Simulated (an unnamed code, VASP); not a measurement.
# Two plane-wave programs on ZrO2

```
CELL_PARAMETERS angstrom
0.00000 2.54507 2.54507
2.54507 0.00000 2.54507
2.54507 2.54507 0.00000
ATOMIC_POSITIONS crystal
Zr 0.00000 0.00000 0.00000
O 0.75000 0.75000 0.75000
O 0.25000 0.25000 0.25000
```

Alike in both runs: task single point; functional PBE; k mesh 9 × 9 × 9; occupations gaussian, width 0.025 eV; no spin polarisation.

```csv
,VASP,unnamed code
version,VASP 6.6.1,unnamed code
potentials or method,"VASP PAW PBE potentials, release 64 (Zr_sv, O)",unnamed-code PAW
plane-wave cutoff (eV),600,420
valence electrons in the cell,24,24
```

VASP gave:

| Property | Result |
| --- | --- |
| gap on the k mesh at the Fermi level (eV) | 3.40 |
| least direct gap on the mesh (eV) | 3.88 |
| pressure (GPa) | 3.8 |

**Question.** What did the unnamed code give for the same quantities?

**Answer.** gap on the k mesh at the Fermi level (eV): 3.41; least direct gap on the mesh (eV): 3.89; pressure (GPa): 3.7.

Noted on the unnamed code's run: odd divisions of the mesh miss points on the zone boundary, where band edges often lie, so the gap on the mesh can be too wide.

Time and hardware:

- unnamed code: 0.53 s of wall time on 2 threads of an AMD EPYC 9R45 (Zen 5), started by `dft run input.yaml --threads 2 --pin off --max-ram 5632MiB --backend cpu --events-out ev --progress --plain --runs-dir out`.

Each time is that of a single run on a host shared with other jobs, which can slow it. A run may also have computed things that aren't shown. The unnamed code was a development build. These times show the scale of the cost.
